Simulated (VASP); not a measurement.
Input of a VASP 6.6.1 run:

INCAR

```
SYSTEM = Co
PREC = Accurate
ENCUT = 600
EDIFF = 1E-6
ISMEAR = 1
SIGMA = 0.2
LREAL = .False.
LASPH = .True.
NELM = 120
ALGO = Normal
ISIF = 2
LWAVE = .False.
LCHARG = .False.
NBANDS = 16
GGA_COMPAT = .False.
```

KPOINTS

```
regular mesh
0
Gamma
  15 15 8
  0 0 0
```

Contents of POSCAR:

```
Co
1.0
    2.3995686430      0.0000000000      0.0000000000
   -1.1997843215      2.0780874030      0.0000000000
    0.0000000000      0.0000000000      3.8656883379
Co
2
Direct
    0.3333333333      0.6666666667      0.2500000000
    0.6666666667      0.3333333333      0.7500000000
```

Potentials or basis: VASP PAW LDA potentials, release 64 (Co).

The run is started by

```sh
$ cat potpaw_LDA.64/Co/POTCAR > POTCAR
$ mpirun -np 1 vasp_std > vasp.out
```

**Question.** Predict the pressure.

**Answer.** -2.1 GPa.

**Question.** Estimate the band gap on the k mesh.

**Answer.** Zero (bands 9 and 10 overlap by 1.74 eV).

Stress tensor (GPa, compression positive):
```
-2.16  0.00  0.00
 0.00 -2.16  0.00
 0.00  0.00 -1.93
```

Caveat: the run has no spin polarisation. Spin polarisation is off, so any magnetic state and its effect on volume and gap are missing.

The LDA single point behind this (2 atoms in its input) took 79 s on one MPI rank of Intel Xeon 8481C. The host was shared with other jobs.
